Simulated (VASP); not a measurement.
Set up this calculation in VASP 6.6.1, as the native input.

| Quantity | Value |
| --- | --- |
| Task | single point |
| Functional | PBE |
| Potentials or basis | VASP PAW PBE potentials, release 64 (F, H) |
| Cutoff | 520 eV |
| k mesh | 1 × 1 × 1 |
| Occupations | fermi-dirac, width 0.05 eV |
| Spin | no spin polarisation |
| Dipole correction | no |
| Further INCAR settings | ALGO = Normal; EDIFF = 1e-06; NBANDS = 56 |

The structure of HF lies in POSCAR:

```
HF
1.0
    6.9795320000      0.0000000000      0.0000000000
    0.0000000000      6.9795320000      0.0000000000
    0.0000000000      0.0000000000      6.9795320000
F H
10 10
Direct
    0.5217685083      0.1550103932      0.2529539230
    0.5843371733      0.4622086409      0.6167462231
    0.1746392165      0.4287680034      0.3710993803
    0.6906480263      0.6089806594      0.3145912935
    0.9155914752      0.1883793928      0.3896393053
    0.9283287189      0.8179201700      0.9588465244
    0.1988958572      0.0368362807      0.0851776308
    0.3738359535      0.5884205417      1.1148168674
    0.8973381023      0.9527716185      0.6488400655
    0.3605829159      0.6619784822      0.7786481959
    0.4071189873      0.1045628847      0.2120915844
    0.5918734952      0.4979130406      0.4842874852
    0.2415921297      0.4471216695      0.2483977436
    0.6156573249      0.6214886614      0.2075927154
    1.0010986410      0.3025274474      0.3791371685
    0.9389884594      0.8800303516      0.8299267057
    0.0828565583     -0.0266063684      0.1140907442
    0.3744233854      0.6246120800      0.9715694405
    0.9257067666      1.0681661750      0.5698233062
    0.4347569436      0.5766432477      0.6910635269
```

The input as run:

INCAR

```
SYSTEM = HF
PREC     = Accurate       ! precision mode
ENCUT    = 520            ! plane-wave cutoff, eV
EDIFF    = 1E-6           ! SCF threshold, eV
ISMEAR   = -1             ! smearing method
SIGMA    = 0.05           ! smearing width, eV
LREAL    = .False.        ! projectors in reciprocal space
LASPH    = .True.         ! aspherical terms in the spheres
NELM     = 120            ! most SCF steps
ALGO     = Normal         ! electronic algorithm
ISIF     = 2              ! what is computed and relaxed
LWAVE    = .False.        ! write WAVECAR
LCHARG   = .False.        ! write CHGCAR
GGA      = PE             ! functional
NBANDS   = 56             ! bands
GGA_COMPAT= .False.
```

KPOINTS

```
Automatic mesh
0
Gamma
  1 1 1
  0 0 0
```

Potentials or basis: VASP PAW PBE potentials, release 64 (F, H).

The run is started by

```sh
$ cat potpaw_PBE.64/F/POTCAR potpaw_PBE.64/H/POTCAR > POTCAR
$ mpirun -np 1 vasp_gam > vasp.out
```

It gave:

- Pressure: 0.1 GPa
- Largest force: 2.262 eV/Å

Caveat: the k points lie up to 0.90 Å⁻¹ apart; the atoms stand as in a frame of molecular dynamics.

Run time: 73 s on 1 thread of Intel Xeon 8259CL (shared host), peak memory 0.36 GiB.
